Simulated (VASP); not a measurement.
Runs of VASP 6.6.1 on BaO. The structure is that of space group Fm-3m (No. 225), or close to it. The cells are those of the table. 

```tsv
task	level	potentials or basis	cell	cutoff (eV)	smearing	gap on the mesh (eV)	pressure (GPa)	relaxed volume (Å³/atom)
single point	PBE+D4	VASP PAW PBE potentials, release 64 (Ba_sv, O)	a = 3.913 Å, angles 60.0°, 2 atoms	600	fermi-dirac 0.05 eV	1.97	1.7	-
relaxation of cell and atoms	PBE+D4	VASP PAW PBE potentials, release 64 (Ba_sv, O)	relaxed from a = 3.889 Å, angles 60.0°, 2 atoms	600	fermi-dirac 0.05 eV	2.04	0.0	21.66
single point	PBE	VASP PAW PBE potentials, release 64 (Ba_sv, O)	a = 3.889 Å, angles 60.0°, 2 atoms	600	gaussian 0.024 eV	1.90	4.8	-
single point	PBEsol+D4	VASP PAW PBE potentials, release 64 (Ba_sv, O)	a = 3.866 Å, angles 60.0°, 2 atoms	600	fermi-dirac 0.05 eV	(d)	1.9	-
relaxation of cell and atoms	PBE+D3(BJ)	VASP PAW PBE potentials, release 64 (Ba_sv, O)	relaxed from a = 3.889 Å, angles 60.0°, 2 atoms	600	fermi-dirac 0.05 eV	2.03	0.0	(b)
single point	PBE	VASP PAW PBE potentials, release 64 (Ba_sv, O)	a = 3.889 Å, angles 60.0°, 2 atoms	600	gaussian 0.023 eV	1.90	4.8	-
single point	PBE+D3(BJ)	VASP PAW PBE potentials, release 64 (Ba_sv, O)	a = 3.909 Å, angles 60.0°, 2 atoms	600	fermi-dirac 0.05 eV	(c)	1.7	-
single point	LDA	VASP PAW LDA potentials, release 64 (Ba_sv, O_h)	a = 3.915 Å, angles 60.0°, 2 atoms	1340	fermi-dirac 0.05 eV	1.82	-2.5	-
single point	PBE	VASP PAW PBE potentials, release 64 (Ba_sv, O)	a = 3.889 Å, angles 60.0°, 2 atoms	600	gaussian 0.025 eV	1.90	4.8	-
single point	PBE	VASP PAW PBE potentials, release 64 (Ba_sv, O)	a = 3.889 Å, angles 60.0°, 2 atoms	600	gaussian 0.026 eV	1.90	4.8	-
relaxation of cell and atoms	PBEsol+D3(BJ)	VASP PAW PBE potentials, release 64 (Ba_sv, O)	relaxed from a = 3.889 Å, angles 60.0°, 2 atoms	600	fermi-dirac 0.05 eV	1.76	0.0	(a)
single point	PBE	VASP PAW PBE potentials, release 64 (Ba_sv, O)	a = 3.889 Å, angles 60.0°, 2 atoms	600	gaussian 0.027 eV	1.90	4.8	-
```

Alike in all rows: no spin polarisation; k mesh 8 × 8 × 8.

Task: Estimate the missing entries.

Result: (a) 20.61; (b) 21.59; (c) 1.96; (d) 1.72.

Caveats: spin-orbit coupling is left out, which moves the levels of the heavy elements; the cell stands under pressure (at least some runs); the PAW data sets were made with another functional, which shifts forces and pressure a little (at least some runs).

A k mesh can miss the band edges, and the runs leave out spin-orbit coupling on Ba.

Cost: 12 timed runs behind this (inputs of 2 atoms) took 16 to 44 s of wall time each (median 18 s), on one MPI rank of Intel Xeon 6975P-C (Granite Rapids) or Intel Xeon Platinum 8175M (Skylake/Cascade Lake). Of these: PBE+D4 single point, 17 s; PBEsol+D4 single point, 18 s; PBE+D3(BJ) single point, 19 s; LDA single point, 32 s; PBE+D3(BJ) cell relaxation, 42 s; PBE+D4 cell relaxation, 44 s. Launch command: `mpirun -np 1 vasp_std > vasp.out`. The times give a sense of scale, and aren't a controlled comparison. The hosts were shared with other jobs, which can slow a run.
